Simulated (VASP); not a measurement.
Wanted: the native input for a VASP 6.6.1 run.

* Task: single point
* Functional: PBEsol
* Potentials or basis: VASP PAW PBE potentials, release 64 (C)
* Cutoff: 600 eV
* k mesh: 10 × 10 × 4
* Occupations: gaussian, width 0.01 eV
* Spin: no spin polarisation
* Dipole correction: no
* Further INCAR settings: ALGO = Normal; EDIFF = 1e-06; NBANDS = 16

The structure of C lies in POSCAR:

```
C
1.0
    2.4096587541      0.0000000000      0.0000000000
   -1.2048293770      2.0868256955      0.0000000000
    0.0000000000      0.0000000000      7.3731063685
C
4
Direct
    0.0000000000      0.0000000000      0.0025001779
    0.0000000000      0.0000000000      0.5025001779
    0.3333333333      0.6666666667      0.0024998221
    0.6666666667      0.3333333333      0.5024998221
```

This cell differs from its parent crystal: in-plane strain -0.02.

One way to write it, as run:

INCAR

```
PREC = Accurate ; ENCUT = 600
EDIFF = 1E-6 ; ISMEAR = 0
SIGMA = 0.01 ; LREAL = F
LASPH = T ; NELM = 120
ALGO = Normal ; ISIF = 2
LWAVE = F ; LCHARG = T
GGA = PS ; LELF = T
LVHAR = T ; NBANDS = 16
GGA_COMPAT = F
```

KPOINTS

```
regular mesh
0
Gamma
  10 10 4
```

Potentials or basis: VASP PAW PBE potentials, release 64 (C).

Command:

```bash
$ cat potpaw_PBE.64/C/POTCAR > POTCAR
$ mpirun -np 1 vasp_std > vasp.out
```

Results of the run:

| Item | Value |
| --- | --- |
| Pressure | 17.1 GPa |

Caveat: the cell differs from its parent crystal (in-plane strain -0.02); the stress differs along the axes, from -0 to 26 GPa; this functional lacks dispersion, which binds layers or chains, so the pressure and a relaxed spacing across them are unreliable; the PAW data sets were made with another functional, which shifts forces and pressure a little.

Run time: 17 s on 1 thread of Intel(R) Xeon(R) Platinum 8488C (Sapphire Rapids) (shared host), peak memory 0.16 GiB.
